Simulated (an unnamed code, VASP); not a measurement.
## Y2Ti2O7: VASP beside the unnamed code

```xyz
22
Lattice="0.0000 5.0234 5.0234 5.0234 0.0000 5.0234 5.0234 5.0234 0.0000" Properties=species:S:1:pos:R:3 pbc="T T T"
Y     1.2559    1.2559    1.2559
Y     1.2559    3.7676    3.7676
Y     3.7676    3.7676    1.2559
Y     3.7676    1.2559    3.7676
Ti    6.2793    6.2793    6.2793
Ti    6.2793    3.7676    3.7676
Ti    3.7676    3.7676    6.2793
Ti    3.7676    6.2793    3.7676
O     9.5987    7.5352    7.5352
O     5.0234    7.0870    5.0234
O     5.4716    7.5352    7.5352
O     5.0234    2.9599    5.0234
O     7.5352    9.5987    7.5352
O     5.0234    5.0234    7.0870
O     7.5352    5.4716    7.5352
O     5.0234    5.0234    2.9599
O     2.9599    5.0234    5.0234
O     7.5352    7.5352    9.5987
O     7.0870    5.0234    5.0234
O     7.5352    7.5352    5.4716
O     0.0000    0.0000    0.0000
O     2.5117    2.5117    2.5117
```

Alike in both runs: task electric field gradients; functional PBEsol; k mesh 4 × 4 × 4; no spin polarisation.

|  | VASP | unnamed code |
| --- | --- | --- |
| version | VASP 6.6.1 | unnamed code |
| potentials or method | VASP PAW PBE potentials, release 64 (Y_sv, Ti_sv, O) | scalar-relativistic, plane waves, PAW |
| plane-wave cutoff (eV) | 520 | 420 |
| occupations | gaussian, width 0.01 eV | fixed |
| valence electrons in the cell | 176 | 176 |

```csv
,VASP,unnamed code,unnamed code less VASP
gap on the k mesh at the Fermi level (eV),2.84,2.86,+0.022
least direct gap on the mesh (eV),2.85,2.87,+0.019
pressure (GPa),0.3,0.0,-0.32
rms of the force components (eV/Å),0.011,0.000,-0.0112
size of Vzz on the site where it differs most (V/Å²),124.1,132.7,+8.63
```

VASP's potentials were made for PBE, not for PBEsol. Atom by atom the forces differ by 0.011 eV/Å (rms over components).

Cost of the runs:

- unnamed code: 1.9 s of wall time on 8 threads of an AMD EPYC 7B13 (Zen 3), started by `dft run input.yaml --threads 8 --pin off --max-ram 22528MiB --backend cpu --events-out ev --progress --plain --runs-dir out`.

Each run was timed once on a shared host, so it is rough. A run may also have computed things that aren't shown. The unnamed code was a development build.
